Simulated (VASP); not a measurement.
# SiGe in VASP: further runs

Runs on SiGe. Level: LDA. Tasks: single point.

All numbers are computed with VASP 6.6.1; they aren't measurements. Logs are shortened: lines on timing, memory, paths and dates and some standing lists are left out, and cuts for length are marked.

## Step 1: The cell of the first run

The cell holds a slab with vacuum, 2 atoms: a = 3.831 Å, b = 3.831 Å, c = 28.000 Å, α = 90.00°, β = 90.00°, γ = 120.00°.

## Step 2: Single point, LDA

The input, INCAR:

```
ALGO = Normal
DIPOL = 0.5 0.5 0.500
EDIFF = 1E-6
ENCUT = 410
GGA_COMPAT = False
IDIPOL = 3
ISIF = 2
ISMEAR = 0
LASPH = True
LCHARG = False
LDIPOL = True
LREAL = False
LWAVE = False
NBANDS = 16
NELM = 120
NELMDL = -8
PREC = Accurate
SIGMA = 0.1
```

The input, KPOINTS:

```
k-points
0
Gamma
  12 12 1
```

The input, POSCAR:

```
SiGe
1.0
    3.8310000000      0.0000000000      0.0000000000
   -1.9155000000      3.3177433219      0.0000000000
    0.0000000000      0.0000000000     28.0000000000
Si Ge
1 1
Direct
    0.3333333333      0.6666666667      0.5101964286
    0.6666666667      0.3333333333      0.4898035714
```

Potentials or basis: VASP PAW LDA potentials, release 64 (Si, Ge_d).

Run with:

```sh
$ cat potpaw_LDA.64/Si/POTCAR potpaw_LDA.64/Ge_d/POTCAR > POTCAR
$ mpirun -np 1 vasp_std > vasp.out
```

OUTCAR:

```text
EDIFF = 1E-6
   ENCUT = 410
   ISIF = 2
   ISMEAR = 0
   LASPH = True
   LREAL = False
   NELM = 120
   NELMDL = -8
   PREC = Accurate

 ion  position               nearest neighbor table
   1  0.333  0.667  0.510-   2 2.28   2 2.28   2 2.28
   2  0.667  0.333  0.490-   1 2.28   1 2.28   1 2.28

  LATTYP: Found a hexagonal cell.
 ALAT       =     3.8310000000
 C/A-ratio  =     7.3087966588

  Lattice vectors:

 A1 = (   3.8310000000,   0.0000000000,   0.0000000000)
 A2 = (  -1.9155000000,   3.3177433219,   0.0000000000)
 A3 = (   0.0000000000,   0.0000000000,  28.0000000000)

Analysis of symmetry for initial positions (statically):
=====================================================================
 Subroutine PRICEL returns:
 Original cell was already a primitive cell.

 Routine SETGRP: Setting up the symmetry group for a
 hexagonal supercell.

 Subroutine GETGRP returns: Found  6 space group operations
 (whereof  6 operations were pure point group operations)
 out of a pool of 24 trial point group operations.

The static configuration has the point symmetry C_3v.

Analysis of symmetry for dynamics (positions and initial velocities):
=====================================================================
 Subroutine PRICEL returns:
 Original cell was already a primitive cell.

 Routine SETGRP: Setting up the symmetry group for a
 hexagonal supercell.

 Subroutine GETGRP returns: Found  6 space group operations
 (whereof  6 operations were pure point group operations)
 out of a pool of 24 trial point group operations.

The dynamic configuration has the point symmetry C_3v.

 Subroutine INISYM returns: Found  6 space group operations
 (whereof  6 operations are pure point group operations),
 and found     1 'primitive' translations

----------------------------------------------------------------------------------------

                                     Primitive cell

  volume of cell :     355.8877

  direct lattice vectors                    reciprocal lattice vectors
     3.831000000  0.000000000  0.000000000     0.261028452  0.150704847  0.000000000
    -1.915500000  3.317743322  0.000000000     0.000000000  0.301409694  0.000000000
     0.000000000  0.000000000 28.000000000     0.000000000  0.000000000  0.035714286

  length of vectors
     3.831000000  3.831000000 28.000000000     0.301409694  0.301409694  0.035714286

  position of ions in fractional coordinates (direct lattice)
     0.333333333  0.666666667  0.510196429
     0.666666667  0.333333333  0.489803571

  ion indices of the primitive-cell ions
   primitive index   ion index
                 1           1
                 2           2

----------------------------------------------------------------------------------------

 KPOINTS: k-points

Automatic generation of k-mesh.
 Grid dimensions read from file:
 generate k-points for:   12   12    1

 Generating k-lattice:

  Cartesian coordinates                     Fractional coordinates (reciprocal lattice)
     0.021752371  0.012558737  0.000000000     0.083333333 -0.000000000  0.000000000
     0.000000000  0.025117475  0.000000000     0.000000000  0.083333333  0.000000000
     0.000000000  0.000000000  0.035714286     0.000000000  0.000000000  1.000000000

  Length of vectors
     0.025117475  0.025117475  0.035714286

  Shift w.r.t. Gamma in fractional coordinates (k-lattice)
     0.000000000  0.000000000  0.000000000

 Subroutine IBZKPT returns following result:
 ===========================================

 Found     19 irreducible k-points:

 Following reciprocal coordinates:
            Coordinates               Weight
  0.000000  0.000000  0.000000      1.000000
  0.083333  0.000000  0.000000      6.000000
  0.166667  0.000000  0.000000      6.000000
  0.250000  0.000000  0.000000      6.000000
  0.333333  0.000000  0.000000      6.000000
  0.416667  0.000000  0.000000      6.000000
[... 11 lines left out ...]
  0.333333  0.250000  0.000000     12.000000
  0.333333  0.333333  0.000000      2.000000
   k-points           NKPTS =     19   k-points in BZ     NKDIM =     19   number of bands    NBANDS=     16
   number of dos      NEDOS =    301   number of ions     NIONS =      2
   total plane-waves  NPLWV = 150528
   dimension x,y,z NGX =    28 NGY =   28 NGZ =  192
   dimension x,y,z NGXF=    56 NGYF=   56 NGZF=  384
   ions per type =               1   1
   NGX,Y,Z   is equivalent  to a cutoff of  12.15, 12.15, 11.40 a.u.
   NGXF,Y,Z  is equivalent  to a cutoff of  24.30, 24.30, 22.80 a.u.
 SYSTEM =  unknown system
   PREC   = accura    normal or accurate (medium, high low for compatibility)
   ISTART =      0    job   : 0-new  1-cont  2-samecut
   ICHARG =      2    charge: 1-file 2-atom 10-const
   ISPIN  =      1    spin polarized calculation?
   LNONCOLLINEAR =      F non collinear calculations
   LSORBIT =      F    spin-orbit coupling
   LASPH  =      T    aspherical Exc in radial PAW
   ENCUT  =  410.0 eV  30.13 Ry    5.49 a.u.   6.33  6.33 46.23*2*pi/ulx,y,z
   NELM   =    120;   NELMIN=  2; NELMDL= -8     # of ELM steps
   EDIFF  = 0.1E-05   stopping-criterion for ELM
   LREAL  =      F    real-space projection
   EDIFFG = 0.1E-04   stopping-criterion for IOM
   NSW    =      0    number of steps for IOM
   IBRION =     -1    ionic relax: 0-MD 1-quasi-New 2-CG
   NFREE  =      0    steps in history (QN), initial steepest desc. (CG)
   ISIF   =      2    stress and relaxation
   ISYM   =      2    0-nonsym 1-usesym 2-fastsym
   POTIM  = 0.5000    time-step for ionic-motion
   TEBEG  =    0.0;   TEEND  =   0.0 temperature during run
   PSTRESS=    0.0 pullay stress
   NELECT =      18.0000    total number of electrons
   NUPDOWN=      -1.0000    fix difference up-down
   EMIN   =  10.00;   EMAX   =-10.00  energy-range for DOS
   EFERMI =   0.00;   METHOD = LEGACY
   ISMEAR =     0;   SIGMA  =   0.10  broadening in eV -4-tet -1-fermi 0-gaus
   EFERMI_NEDOS =   21; number of points for ismear=-14 and -15
   IALGO  =     38    algorithm
   IMIX   =      4    mixing-type and parameters
     AMIX     =   0.40;   BMIX     =  1.00
     AMIX_MAG =   1.60;   BMIX_MAG =  1.00
  volume/ion in A,a.u.               =     177.94      1200.82
  Fermi-wavevector in a.u.,A,eV,Ry     =   0.605426  1.144090  4.987095  0.366541
  Thomas-Fermi vector in A             =   1.659146
   LORBIT       =      0    0 simple, 1 ext, 2 COOP (PROOUT), +10 PAW based schemes
   GGA     = CA    functional components
   LHFCALC =     F    Hartree Fock is set to
   AEXX    =    0.0000 exact exchange contribution
   IVDW    =     0    specifies the selected vdW correction
   LEPSILON=     F    determine dielectric tensor
   LRPA    =     F    only Hartree local field effects (RPA)
 non-spin polarized calculation
 Gauss-broadening in eV      SIGMA  =   0.10
  energy-cutoff  :      410.00
  volume of cell :      355.89
 maximum number of plane-waves:      6741
 NGX is ok and might be reduce to    28
   NGX = 13   NGY = 13   NGZ = 93

 dipolmoment           0.000000      0.000000     -0.000244 electrons x Angstroem

 number of electron      18.0000002 magnetization

 dipolmoment           0.000000      0.000000      0.000834 electrons x Angstroem

 Free energy of the ion-electron system (eV)
  ---------------------------------------------------
  ext. energy  EPLUGINS =         0.00000000
  ---------------------------------------------------
  free energy    TOTEN  =        -9.74457665 eV

  energy without entropy =       -9.74309234  energy(sigma->0) =       -9.74383449

 E-fermi :  -3.5387     XC(G=0):  -1.6804

 val. band max:       -3.5620424886   @ k =   0.3333   0.3333   0.0000
 cond. band min:      -3.5154222789   @ k =   0.3333   0.3333   0.0000
 fundamental gap:      0.0466202096
 Fermi energy:        -3.5387323837

 k-point     1 :       0.0000    0.0000    0.0000
  band No.  band energies     occupation
      1     -28.0251      2.00000
      2     -27.9972      2.00000
      3     -27.9972      2.00000
      4     -27.9620      2.00000
      5     -27.9620      2.00000
      6     -15.1729      2.00000
[... 8 lines left out ...]
     15       1.1748      0.00000
     16       1.5959      0.00000

 k-point     2 :       0.0833    0.0000    0.0000
  band No.  band energies     occupation
      1     -28.0246      2.00000
      2     -27.9976      2.00000
      3     -27.9971      2.00000
      4     -27.9622      2.00000
      5     -27.9614      2.00000
      6     -15.0892      2.00000
[... 8 lines left out ...]
     15       1.2649      0.00000
     16       1.6524      0.00000

 k-point     3 :       0.1667    0.0000    0.0000
  band No.  band energies     occupation
      1     -28.0231      2.00000
      2     -27.9985      2.00000
      3     -27.9968      2.00000
      4     -27.9625      2.00000
      5     -27.9595      2.00000
      6     -14.8400      2.00000
[... 8 lines left out ...]
     15       1.5165      0.00000
     16       1.7611      0.00000

 k-point     4 :       0.2500    0.0000    0.0000
  band No.  band energies     occupation
      1     -28.0212      2.00000
      2     -27.9997      2.00000
      3     -27.9964      2.00000
      4     -27.9628      2.00000
      5     -27.9569      2.00000
      6     -14.4323      2.00000
[... 8 lines left out ...]
     15       2.3532      0.00000
     16       2.4584      0.00000
[... 229 lines left out ...]
 k-point    17 :       0.2500    0.2500    0.0000
  band No.  band energies     occupation
      1     -28.0167      2.00000
      2     -28.0013      2.00000
      3     -27.9969      2.00000
      4     -27.9611      2.00000
      5     -27.9542      2.00000
      6     -13.0794      2.00000
[... 8 lines left out ...]
     15       3.5046      0.00000
     16       3.7557      0.00000

 k-point    18 :       0.3333    0.2500    0.0000
  band No.  band energies     occupation
      1     -28.0158      2.00000
      2     -28.0014      2.00000
      3     -27.9972      2.00000
      4     -27.9601      2.00000
      5     -27.9544      2.00000
      6     -12.5260      2.00000
[... 8 lines left out ...]
     15       3.9709      0.00000
     16       4.4318      0.00000

 k-point    19 :       0.3333    0.3333    0.0000
  band No.  band energies     occupation
      1     -28.0153      2.00000
      2     -28.0014      2.00000
      3     -27.9975      2.00000
      4     -27.9589      2.00000
      5     -27.9553      2.00000
      6     -12.2212      2.00000
[... 8 lines left out ...]
     15       3.5304      0.00000
     16       4.0199      0.00000

------------------------ aborting loop because EDIFF is reached ----------------------------------------

 vacuum level on the upper side and lower side of the slab       (xc-potential included)        -0.004        -0.015

  FORCE on cell =-STRESS in cart. coord.  units (eV):
  Direction    XX          YY          ZZ          XY          YZ          ZX
  --------------------------------------------------------------------------------------
  -------------------------------------------------------------------------------------
  Total        0.8044176      0.8044176     -0.0544297      0.0000000     -0.0000000     -0.0000000
  in kB        3.6214226      3.6214226     -0.2450379      0.0000000     -0.0000000     -0.0000000
  external PRESSURE =       2.3326024 kB  Pullay stress =       0.0000000 kB

 VOLUME and BASIS-vectors are now :
 -----------------------------------------------------------------------------
  energy-cutoff  :      410.00
  volume of cell :      355.89
      direct lattice vectors                 reciprocal lattice vectors
     3.831000000  0.000000000  0.000000000     0.261028452  0.150704847  0.000000000
    -1.915500000  3.317743322  0.000000000     0.000000000  0.301409694  0.000000000
     0.000000000  0.000000000 28.000000000     0.000000000  0.000000000  0.035714286

 POSITION                                       TOTAL-FORCE (eV/Angst)
 -----------------------------------------------------------------------------------
     -0.00000      2.21183     14.28550        -0.000000      0.000000      0.003821
      1.91550      1.10591     13.71450         0.000000     -0.000000     -0.003821
 -----------------------------------------------------------------------------------
    total drift:                                0.000001     -0.000001      0.000560

  FREE ENERGIE OF THE ION-ELECTRON SYSTEM (eV)
  ---------------------------------------------------
  free  energy   TOTEN  =        -9.7445766481 eV

  energy  without entropy=       -9.7430923379  energy(sigma->0) =       -9.74383449

 vacuum level on the upper side and lower side of the slab         1.175         1.163
```

Wall time 2.7 min (1 thread of Intel Xeon (Emerald Rapids), shared host); peak memory 0.33 GiB.

Results:

```
Free energy            : -9.7446 eV
Largest force          : 0.004 eV/Å
Band gap on the k mesh : 0.05 eV
```

Forces on the atoms (eV/Å):
```
Si   0.000  0.000  0.004
Ge   0.000  0.000 -0.004
```

Caveat: semilocal functionals underestimate gaps, and a narrow one can read as zero.

## Step 3: Single point, LDA

This run uses another cell than the first one.

The input, INCAR:

```
SYSTEM = SiGe
  ALGO = Normal
  DIPOL = 0.5 0.5 0.500
  EDIFF = 1E-6
  ENCUT = 410
  GGA = CA
  GGA_COMPAT = .FALSE.
  IDIPOL = 3
  ISIF = 2
  ISMEAR = 0
  LASPH = .TRUE.
  LCHARG = .TRUE.
  LDIPOL = .TRUE.
  LELF = .TRUE.
  LREAL = .FALSE.
  LVACPOTAV = .TRUE.
  LVHAR = .TRUE.
  LWAVE = .FALSE.
  NBANDS = 16
  NELM = 120
  NELMDL = -8
  PREC = Accurate
  SIGMA = 0.1
```

The input, KPOINTS:

```
k-points
0
G
  12 12 1
  0 0 0
```

The input, POSCAR:

```
SiGe
1.0
    3.7310000000      0.0000000000      0.0000000000
   -1.8655000000      3.2311407815      0.0000000000
    0.0000000000      0.0000000000     28.0000000000
Si Ge
1 1
Direct
    0.3333333333      0.6666666667      0.5127500000
    0.6666666667      0.3333333333      0.4872500000
```

Potentials or basis: VASP PAW LDA potentials, release 64 (Si, Ge_d).

Run with:

```sh
$ cat potpaw_LDA.64/Si/POTCAR potpaw_LDA.64/Ge_d/POTCAR > POTCAR
$ mpirun -np 1 vasp_std > vasp.out
```

Run time: 3.5 min. Hardware: 1 thread of Intel Xeon 8481C, shared host; peak memory 0.32 GiB.

The run converged. Its results:

```yaml
Free_energy: -9.6416 eV
Largest_force: 0.255 eV/Å
Band_gap_on_the_k_mesh: 0.06 eV
Ionisation_potential_of_the_upper_face: 4.71 eV
```

Forces on the atoms (eV/Å):
```
Si   0.000  0.000 -0.255
Ge   0.000  0.000  0.255
```

Levels at points of the mesh, in eV from the valence-band top:
| k point | band 5 | band 6 | band 7 | band 8 | band 9 | band 10 | band 11 | band 12 | band 13 | band 14 |
| --- | --- | --- | --- | --- | --- | --- | --- | --- | --- | --- |
| (0.00, 0.00, 0.00) | -24.09 | -11.57 | -3.62 | -0.08 | -0.08 | 1.97 | 2.90 | 4.18 | 4.18 | 4.43 |
| (0.50, 0.00, 0.00) | -24.07 | -9.14 | -7.13 | -1.86 | -1.15 | 0.60 | 2.04 | 5.42 | 6.53 | 7.17 |

Caveat: semilocal functionals underestimate gaps, and a narrow one can read as zero.
